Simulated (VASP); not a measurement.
Mg:

```
Mg
1.0
     3.17926    0.00000    0.00000
    -1.58963    2.75332    0.00000
     0.00000    0.00000    5.15689
Mg
2
Direct
  0.33333 0.66667 0.25000
  0.66667 0.33333 0.75000
```

Base run:

```yaml
Program: VASP 6.6.1
Functional: r2SCAN
Potentials_or_basis: VASP PAW PBE potentials, release 64 (Mg)
Cutoff: 520 eV
k_mesh: 11 × 11 × 6
Occupations: gaussian, width 0.01 eV
Spin: no spin polarisation
```

Its results: band gap on the k mesh zero (bands 2 and 3 overlap by 2.07 eV); pressure -0.2 GPa.

Q: After a change of settings the same cell gave: band gap on the k mesh zero (bands 2 and 3 overlap by 2.06 eV); pressure 2.6 GPa. Which change was it?
A. occupations from gaussian, width 0.01 eV to fermi-dirac, width 1 eV
B. occupations from gaussian, width 0.01 eV to gaussian, width 0.03 eV; further incar settings from ALGO = Normal; EDIFF = 1e-06; NBANDS = 9 to ALGO = Normal; EDIFF = 1e-07; NBANDS = 9
C. occupations from gaussian, width 0.01 eV to gaussian, width 0.3 eV

A: A.

Caveats: the PAW data sets were made with another functional, which shifts forces and pressure a little; so wide a smearing shifts energies and pressures (at least some runs).

Time and hardware: 11 timed runs behind this (r2SCAN single point; inputs of 2 atoms) took 24 to 97 s of wall time each (median 53 s), on one MPI rank of AMD EPYC 7R13 (Zen 3) or Intel Xeon 8481C. Launch command: `mpirun -np 1 vasp_std > vasp.out`. The hosts were shared with other jobs.
